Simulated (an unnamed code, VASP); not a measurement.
# Two plane-wave programs on AlP

```
CELL_PARAMETERS angstrom
0.01358 2.72372 2.72372
2.72372 0.01358 2.72372
2.72372 2.72372 0.01358
ATOMIC_POSITIONS crystal
Al 0.00000 0.00000 0.00000
P 0.75000 0.75000 0.75000
```

Change from the starting cell: equal xy, yz and zx engineering shears of +0.5 %, PAW files.

Alike in both runs: task relaxation of the atoms; functional LDA; k mesh 8 × 8 × 8; no spin polarisation.

|  | VASP | unnamed code |
| --- | --- | --- |
| version | VASP 6.6.1 | unnamed code |
| potentials or method | VASP PAW LDA potentials, release 64 (Al, P) | PAW with the unnamed code's default frozen-core files, scalar-relativistic |
| plane-wave cutoff (eV) | 450 | 420 |
| occupations | gaussian, width 0.01 eV | fixed |
| valence electrons in the cell | 8 | 8 |

VASP gave:

* gap on the k mesh at the Fermi level, each at its own relaxed structure (eV): 1.39

Question: Estimate the unnamed code's values.

Answer: gap on the k mesh at the Fermi level, each at its own relaxed structure (eV): 1.40.

LDA's correlation is that of Perdew and Zunger in VASP and of Perdew and Wang (1992) in the unnamed code.

Cost of the runs:

- unnamed code: 5.5 s of wall time on 1 thread of an Arm Neoverse V2, started by `dft run input.yaml --threads 1 --pin off --max-ram 3072MiB --backend cpu --events-out ev --progress --plain --runs-dir out`.

Each run was timed once on a shared host, so it is rough. The unnamed code's time covers its whole relaxation, of 3 steps. The unnamed code was a development build.
